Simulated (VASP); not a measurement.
# ZnS (Imm2) in VASP: single point with HSE06

Aim: the single point of ZnS with HSE06.

Everything below comes from runs of VASP 6.6.1. Logs are shortened: lines on timing, memory, paths and dates and some standing lists are left out, and cuts for length are marked.

## Step 1: The cell of the first run

Symmetry: Imm2, No. 44, orthorhombic system. The conventional cell has a = 3.712 Å, b = 3.908 Å, c = 5.388 Å, α = 90.00°, β = 90.00°, γ = 90.00°. Within 3.1 Å of Zn (site symmetry mm2) lie 4 S at 2.32 to 2.35 Å. S (site symmetry mm2) has 4 Zn at 2.32 to 2.35 Å within 3.1 Å.

## Step 2: Single point, HSE06 (shear xy strain +5.1%)

Contents of POSCAR:

```
ZnS
1.0
    0.0689688462      2.6940955531      2.6940955531
    2.6940955531      0.0689688462      2.6940955531
    2.7630643992      2.7630643992     -0.0000000001
Zn S
1 1
Direct
    0.2454473345      0.2454473345      0.2545526655
    0.0045526655      0.0045526655     -0.0045526655
```

Contents of INCAR.step1:

```
  ALGO = Normal
  EDIFF = 1E-5
  ENCUT = 520
  GGA = PE
  ISIF = 2
  ISMEAR = 0
  KPAR = 2
  LASPH = True
  LREAL = False
  LWAVE = True
  NBANDS = 16
  NELM = 60
  PREC = Accurate
  SIGMA = 0.01
```

Contents of INCAR.step2:

```
  ALGO = Normal
  EDIFF = 1E-7
  ENCUT = 520
  GGA = PE
  HFSCREEN = 0.2079
  ISIF = 2
  ISMEAR = 0
  ISTART = 1
  KPAR = 2
  LASPH = True
  LCHARG = True
  LHFCALC = True
  LREAL = False
  LVHAR = True
  LWAVE = False
  NBANDS = 16
  NELM = 60
  PREC = Accurate
  PRECFOCK = Normal
  SIGMA = 0.01
```

Contents of KPOINTS:

```
k-points
0
Gamma
  6 6 6
```

Potentials or basis: VASP PAW PBE potentials, release 64 (Zn, S).

Started as:

```bash
cat potpaw_PBE.64/Zn/POTCAR potpaw_PBE.64/S/POTCAR > POTCAR
cp INCAR.step1 INCAR
mpirun -np 2 vasp_std > vasp.out
cp INCAR.step2 INCAR
mpirun -np 2 vasp_std > vasp.out
```

OUTCAR:

```text
EDIFF = 1E-7
   ENCUT = 520
   GGA = PE
   HFSCREEN = 0.2079
   ISIF = 2
   ISMEAR = 0
   ISTART = 1
   LASPH = True
   LHFCALC = True
   LREAL = False
   NELM = 60
   PREC = Accurate
   PRECFOCK = Normal

 ion  position               nearest neighbor table
   1  0.245  0.245  0.255-   2 2.32   2 2.32   2 2.35   2 2.35
   2  0.005  0.005  0.995-   1 2.32   1 2.32   1 2.35   1 2.35

  LATTYP: Found a body centered orthorhombic cell.
 ALAT       =     3.7124897918
 B/A-ratio  =     1.0525451560
 C/A-ratio  =     1.4513685985

  Lattice vectors:

 A1 = (   2.6940955530,   0.0689688461,  -2.6940955532)
 A2 = (  -2.6940955531,  -0.0689688462,  -2.6940955531)
 A3 = (   0.0689688462,   2.6940955531,   2.6940955531)

Analysis of symmetry for initial positions (statically):
=====================================================================
 Subroutine PRICEL returns:
 Original cell was already a primitive cell.

 Routine SETGRP: Setting up the symmetry group for a
 body centered orthorhombic supercell.

 Subroutine GETGRP returns: Found  4 space group operations
 (whereof  4 operations were pure point group operations)
 out of a pool of  8 trial point group operations.

The static configuration has the point symmetry C_2v.

Analysis of symmetry for dynamics (positions and initial velocities):
=====================================================================
 Subroutine PRICEL returns:
 Original cell was already a primitive cell.

 Routine SETGRP: Setting up the symmetry group for a
 body centered orthorhombic supercell.

 Subroutine GETGRP returns: Found  4 space group operations
 (whereof  4 operations were pure point group operations)
 out of a pool of  8 trial point group operations.

The dynamic configuration has the point symmetry C_2v.

 Subroutine INISYM returns: Found  4 space group operations
 (whereof  4 operations are pure point group operations),
 and found     1 'primitive' translations

----------------------------------------------------------------------------------------

                                     Primitive cell

  volume of cell :      39.0827

  direct lattice vectors                    reciprocal lattice vectors
     0.068968846  2.694095553  2.694095553    -0.190466997  0.190466997  0.185591042
     2.694095553  0.068968846  2.694095553     0.190466997 -0.190466997  0.185591042
     2.763064399  2.763064399 -0.000000000     0.180958504  0.180958504 -0.185591042

  length of vectors
     3.810650653  3.810650653  3.907563147     0.327107610  0.327107610  0.316126549

  position of ions in fractional coordinates (direct lattice)
     0.245447334  0.245447334  0.254552666
     0.004552666  0.004552666  0.995447334

  ion indices of the primitive-cell ions
   primitive index   ion index
                 1           1
                 2           2

----------------------------------------------------------------------------------------

 KPOINTS: k-points

Automatic generation of k-mesh.
 Grid dimensions read from file:
 generate k-points for:    6    6    6

 Generating k-lattice:

  Cartesian coordinates                     Fractional coordinates (reciprocal lattice)
    -0.031744499  0.031744499  0.030931840     0.166666667  0.000000000  0.000000000
     0.031744499 -0.031744499  0.030931840     0.000000000  0.166666667  0.000000000
     0.030159751  0.030159751 -0.030931840    -0.000000000 -0.000000000  0.166666667

  Length of vectors
     0.054517935  0.054517935  0.052687758

  Shift w.r.t. Gamma in fractional coordinates (k-lattice)
     0.000000000  0.000000000  0.000000000

 Subroutine IBZKPT returns following result:
 ===========================================

 Found     46 irreducible k-points:

 Following reciprocal coordinates:
            Coordinates               Weight
  0.000000  0.000000  0.000000      1.000000
  0.166667  0.000000 -0.000000      4.000000
  0.333333  0.000000 -0.000000      4.000000
  0.500000  0.000000 -0.000000      2.000000
  0.166667  0.166667 -0.000000      2.000000
  0.333333  0.166667 -0.000000      4.000000
[... 16 lines left out ...]
 -0.166667  0.333333  0.166667      4.000000
  0.500000  0.500000  0.166667      4.000000
 [... further k-points ...]
   k-points           NKPTS =     46   k-points in BZ     NKDIM =    216   number of bands    NBANDS=     16
   number of dos      NEDOS =    301   number of ions     NIONS =      2
   total plane-waves  NPLWV =  23520
   dimension x,y,z NGX =    28 NGY =   28 NGZ =   30
   dimension x,y,z NGXF=    56 NGYF=   56 NGZF=   60
   ions per type =               1   1
   NGX,Y,Z   is equivalent  to a cutoff of  12.22, 12.22, 12.76 a.u.
   NGXF,Y,Z  is equivalent  to a cutoff of  24.43, 24.43, 25.53 a.u.
 SYSTEM =  unknown system
   PREC   = accura    normal or accurate (medium, high low for compatibility)
   ISTART =      1    job   : 0-new  1-cont  2-samecut
   ICHARG =      0    charge: 1-file 2-atom 10-const
   ISPIN  =      1    spin polarized calculation?
   LNONCOLLINEAR =      F non collinear calculations
   LSORBIT =      F    spin-orbit coupling
   LASPH  =      T    aspherical Exc in radial PAW
   ENCUT  =  520.0 eV  38.22 Ry    6.18 a.u.   7.09  7.09  7.27*2*pi/ulx,y,z
   NELM   =     60;   NELMIN=  2; NELMDL=  0     # of ELM steps
   EDIFF  = 0.1E-06   stopping-criterion for ELM
   LREAL  =      F    real-space projection
   EDIFFG = 0.1E-05   stopping-criterion for IOM
   NSW    =      0    number of steps for IOM
   IBRION =     -1    ionic relax: 0-MD 1-quasi-New 2-CG
   NFREE  =      0    steps in history (QN), initial steepest desc. (CG)
   ISIF   =      2    stress and relaxation
   ISYM   =      3    0-nonsym 1-usesym 2-fastsym
   POTIM  = 0.5000    time-step for ionic-motion
   TEBEG  =    0.0;   TEEND  =   0.0 temperature during run
   PSTRESS=    0.0 pullay stress
   NELECT =      18.0000    total number of electrons
   NUPDOWN=      -1.0000    fix difference up-down
   EMIN   =  10.00;   EMAX   =-10.00  energy-range for DOS
   EFERMI =   0.00;   METHOD = LEGACY
   ISMEAR =     0;   SIGMA  =   0.01  broadening in eV -4-tet -1-fermi 0-gaus
   EFERMI_NEDOS =   21; number of points for ismear=-14 and -15
   IALGO  =     38    algorithm
   IMIX   =      1    mixing-type and parameters
     AMIX     =   0.40;   BMIX     =  1.00
     AMIX_MAG =   1.60;   BMIX_MAG =  1.00
  volume/ion in A,a.u.               =      19.54       131.87
  Fermi-wavevector in a.u.,A,eV,Ry     =   1.264263  2.389111 21.747036  1.598362
  Thomas-Fermi vector in A             =   2.397578
   LORBIT       =      0    0 simple, 1 ext, 2 COOP (PROOUT), +10 PAW based schemes
   GGA     = PE    functional components
   LHFCALC =     T    Hartree Fock is set to
   PRECFOCK=normal    Normal, Fast or Accurate (Low or Medium for compatibility)
   ENCUT4O =  -1.0   cutoff for four orbital integrals eV
   NKREDX  =     1    reduce k-point grid by
   NKREDY  =     1    reduce k-point grid by
   NKREDZ  =     1    reduce k-point grid by
   AEXX    =    0.2500 exact exchange contribution
   HFSCREEN=    0.2079 screening length (either q_TF or 0.3 A-1)
   HFSCREENC=   0.2079 screening length for correlation (either q_TF or 0.3 A-1)
   ENCUTFOCK=  -1.0 apply spherical cutoff to Coloumb kernel
   IVDW    =     0    specifies the selected vdW correction
   LEPSILON=     F    determine dielectric tensor
   LRPA    =     F    only Hartree local field effects (RPA)
 non-spin polarized calculation
 Gauss-broadening in eV      SIGMA  =   0.01
  energy-cutoff  :      520.00
  volume of cell :       39.08
 maximum number of plane-waves:      1071
  NGX = 24; NGY = 24; NGZ = 24

 number of electron      18.0000003 magnetization

 Free energy of the ion-electron system (eV)
  ---------------------------------------------------
  ext. energy  EPLUGINS =         0.00000000
  ---------------------------------------------------
  free energy    TOTEN  =        -8.35353992 eV

  energy without entropy =       -8.35353992  energy(sigma->0) =       -8.35353992

 E-fermi :   1.7588     XC(G=0):  -8.0087

 val. band max:        1.6238156946   @ k =   0.0000   0.0000   0.0000
 cond. band min:       4.7972780590   @ k =   0.0000   0.0000   0.0000
 fundamental gap:      3.1734623645
 Fermi energy:         1.7588481577

 k-point     1 :       0.0000    0.0000    0.0000
  band No.  band energies     occupation
      1     -12.9162      2.00000
      2      -6.4189      2.00000
      3      -6.4106      2.00000
      4      -6.3965      2.00000
      5      -5.9583      2.00000
      6      -5.9557      2.00000
[... 8 lines left out ...]
     15      14.7087      0.00000
     16      14.9251      0.00000

 k-point     2 :       0.1667    0.0000   -0.0000
  band No.  band energies     occupation
      1     -12.6834      2.00000
      2      -6.3817      2.00000
      3      -6.3800      2.00000
      4      -6.3581      2.00000
      5      -5.9600      2.00000
      6      -5.9589      2.00000
[... 8 lines left out ...]
     15      13.8316      0.00000
     16      15.5108      0.00000

 k-point     3 :       0.3333    0.0000   -0.0000
  band No.  band energies     occupation
      1     -12.1584      2.00000
      2      -6.3211      2.00000
      3      -6.3203      2.00000
      4      -6.1257      2.00000
      5      -5.9513      2.00000
      6      -5.9408      2.00000
[... 8 lines left out ...]
     15      14.5258      0.00000
     16      14.8190      0.00000

 k-point     4 :       0.5000    0.0000   -0.0000
  band No.  band energies     occupation
      1     -11.8577      2.00000
      2      -6.3032      2.00000
      3      -6.2992      2.00000
      4      -5.9349      2.00000
      5      -5.9234      2.00000
      6      -5.6897      2.00000
[... 8 lines left out ...]
     15      16.2462      0.00000
     16      16.7615      0.00000
[... 324 lines left out ...]
 k-point    22 :      -0.3333    0.3333    0.1667
  band No.  band energies     occupation
      1     -11.6316      2.00000
      2      -6.2638      2.00000
      3      -6.1951      2.00000
      4      -6.0050      2.00000
      5      -5.9520      2.00000
      6      -5.5591      2.00000
[... 8 lines left out ...]
     15      16.7722      0.00000
     16      17.4469      0.00000

 k-point    23 :      -0.1667    0.3333    0.1667
  band No.  band energies     occupation
      1     -11.8084      2.00000
      2      -6.2593      2.00000
      3      -6.2480      2.00000
      4      -6.0994      2.00000
      5      -5.9334      2.00000
      6      -5.7985      2.00000
[... 8 lines left out ...]
     15      17.7070      0.00000
     16      18.1915      0.00000

 k-point    24 :       0.5000    0.5000    0.1667
  band No.  band energies     occupation
      1     -11.6833      2.00000
      2      -6.2781      2.00000
      3      -6.1542      2.00000
      4      -6.1005      2.00000
      5      -5.9041      2.00000
      6      -5.7073      2.00000
[... 8 lines left out ...]
     15      16.8667      0.00000
     16      18.1589      0.00000

 [... further k-points ...]

------------------------ aborting loop because EDIFF is reached ----------------------------------------

  FORCE on cell =-STRESS in cart. coord.  units (eV):
  Direction    XX          YY          ZZ          XY          YZ          ZX
  --------------------------------------------------------------------------------------
  -------------------------------------------------------------------------------------
  Total        0.4096711      0.4096711      0.3935770     -0.6194968      0.0000000      0.0000000
  in kB       16.7942892     16.7942892     16.1345189    -25.3960034      0.0000000      0.0000000
  external PRESSURE =      16.5743658 kB  Pullay stress =       0.0000000 kB

 VOLUME and BASIS-vectors are now :
 -----------------------------------------------------------------------------
  energy-cutoff  :      520.00
  volume of cell :       39.08
      direct lattice vectors                 reciprocal lattice vectors
     0.068968846  2.694095553  2.694095553    -0.190466997  0.190466997  0.185591042
     2.694095553  0.068968846  2.694095553     0.190466997 -0.190466997  0.185591042
     2.763064399  2.763064399 -0.000000000     0.180958504  0.180958504 -0.185591042

 POSITION                                       TOTAL-FORCE (eV/Angst)
 -----------------------------------------------------------------------------------
      1.38153      1.38153      1.32252        -0.000000     -0.000000     -0.011457
      2.76306      2.76306      0.02453         0.000000      0.000000      0.011457
 -----------------------------------------------------------------------------------
    total drift:                                0.000032      0.000030      0.000821

  FREE ENERGIE OF THE ION-ELECTRON SYSTEM (eV)
  ---------------------------------------------------
  free  energy   TOTEN  =        -8.3535399185 eV

  energy  without entropy=       -8.3535399185  energy(sigma->0) =       -8.35353992
```

Wall time 65 min (2 MPI ranks of Intel Xeon Platinum 8375C at 2.90GHz (Ice Lake), shared host); peak memory 0.29 GiB.

What came out:

```yaml
Free_energy: -8.3535 eV
Pressure: 1.7 GPa
Largest_force: 0.011 eV/Å
Band_gap_on_the_k_mesh: 3.17 eV
```

Forces in eV/Å, atoms in the order of the input:
```
Zn   0.000  0.000 -0.011
S    0.000  0.000  0.011
```

Stress tensor (GPa, compression positive):
```
 1.68 -2.54  0.00
-2.54  1.68  0.00
 0.00  0.00  1.61
```

Levels at points of the mesh, in eV from the valence-band top:
| k point | band 7 | band 8 | band 9 | band 10 | band 11 | band 12 |
| --- | --- | --- | --- | --- | --- | --- |
| (0.00, 0.00, 0.00) | -0.29 | -0.17 | 0.00 | 3.17 | 7.18 | 7.57 |
| (0.50, 0.00, 0.00) | -5.76 | -1.25 | -1.09 | 4.20 | 7.80 | 7.94 |
| (0.50, 0.50, 0.00) | -5.19 | -2.81 | -2.24 | 4.02 | 5.29 | 12.47 |
| (0.00, 0.00, 0.50) | -5.87 | -1.07 | -0.89 | 4.61 | 8.11 | 8.28 |
| (0.50, 0.00, 0.50) | -5.18 | -2.53 | -2.53 | 4.19 | 5.10 | 12.27 |

Caveat: the cell differs from its parent crystal (shear xy strain +5.1%); the PAW data sets were made with another functional, which shifts forces and pressure a little.
